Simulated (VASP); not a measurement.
Wanted: the native input for a VASP 6.6.1 run.

```
Task                   : single point
Functional             : PBE
Dispersion             : D3(BJ)
Potentials or basis    : VASP PAW PBE potentials, release 64 (W_sv)
Cutoff                 : 400 eV
k mesh                 : 14 × 14 × 1
Occupations            : methfessel-paxton, width 0.1 eV
Spin                   : no spin polarisation
Dipole correction      : yes
Further INCAR settings : ALGO = Normal; EDIFF = 1e-06; NBANDS = 36; NELMDL = -8
```

The structure of W lies in POSCAR:

```
W
1.0
    2.7571790179      0.0000000004      0.0000000000
   -0.9190597059      2.5994932956      0.0000000000
    0.0000000000      0.0000000000     28.5070089583
W
4
Direct
    0.0000000000      0.0000000000      0.2104745541
    0.5000000000      0.5000000000      0.2867399073
    0.0000000000      0.0000000000      0.3657882586
    0.5000000000      0.5000000000      0.4444625519
```

These files were run (other wordings do the same):

INCAR

```
SYSTEM = W
PREC = Accurate ; ENCUT = 400
EDIFF = 1E-6 ; ISMEAR = 1
SIGMA = 0.1 ; LREAL = .False.
LASPH = .True. ; NELM = 120
ALGO = Normal ; ISIF = 2
LWAVE = .False. ; LCHARG = .False.
LDIPOL = .True. ; IDIPOL = 3
DIPOL = 0.5 0.5 0.327 ; GGA = PE
IVDW = 12 ; NBANDS = 36
GGA_COMPAT = .False. ; NELMDL = -8
```

KPOINTS

```
regular mesh
0
Gamma
  14 14 1
  0 0 0
```

Potentials or basis: VASP PAW PBE potentials, release 64 (W_sv).

Command:

```bash
$ cat potpaw_PBE.64/W_sv/POTCAR > POTCAR
$ mpirun -np 1 vasp_std > vasp.out
```

It gave:

| Item | Value |
| --- | --- |
| Largest force | 0.718 eV/Å |
| Band gap on the k mesh | zero (bands 28 and 29 overlap by 1.91 eV) |
| Dispersion energy per atom | -0.490 eV |

Caveat: spin-orbit coupling is left out, which moves the levels of the heavy elements.

It took 8.7 min on 1 thread of Intel Xeon 8481C, with other jobs on the host, peak memory 0.37 GiB.
